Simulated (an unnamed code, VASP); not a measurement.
Ga4AsP3: VASP beside the unnamed code

```
Ga P As
1.0
     5.56378    0.00000    0.00000
     0.00000    5.56378    0.00000
     0.00000    0.00000    5.56378
Ga P As
4 3 1
Direct
  0.74550 0.74550 0.74550
  0.74550 0.25450 0.25450
  0.25450 0.74550 0.25450
  0.25450 0.25450 0.74550
  0.50000 0.50000 0.00000
  0.50000 0.00000 0.50000
  0.00000 0.50000 0.50000
  0.00000 0.00000 0.00000
```

Alike in both runs: functional PBE; k mesh 6 × 6 × 6; occupations gaussian, width 0.02 eV; no spin polarisation.

The unnamed code relaxed the structure, and its values are those at the end. VASP's run is a single point on that final structure, the one shown.

```csv
,VASP,unnamed code
version,VASP 6.6.1,unnamed code
potentials or method,"VASP PAW PBE potentials, release 64 (Ga_d, P, As)","scalar-relativistic, plane waves, PAW"
plane-wave cutoff (eV),520,420
valence electrons in the cell,72,82
```

|  | VASP | unnamed code | unnamed code less VASP |
| --- | --- | --- | --- |
| gap on the k mesh at the Fermi level (eV) | 1.16 | 1.16 | +0.003 |
| least direct gap on the mesh (eV) | 1.16 | 1.16 | +0.003 |
| pressure (GPa) | 0.1 | 0.0 | -0.03 |
| rms of the force components (eV/Å) | 0.001 | 0.004 | +0.0028 |

VASP's potentials hold 72 valence electrons a cell and the unnamed code's 82, so a difference there can come from the potentials and not from the codes.

How long it took:

|  | VASP | unnamed code |
| --- | --- | --- |
| wall time | not given | 28 s |
| run on | 1 core | 1 thread |
| processor | virtual AMD Turin | Intel Xeon 6975P-C (Granite Rapids) |
| launch command | `mpirun -np 1 vasp_std > vasp.out` | `dft run input.yaml --threads 1 --pin off --max-ram 2560MiB --backend cpu --events-out ev --progress --plain --runs-dir out` |

Each time is that of a single run on a host shared with other jobs, which can slow it. The unnamed code's time covers its whole relaxation, of 3 steps. The unnamed code was a development build. These times show the scale of the cost.
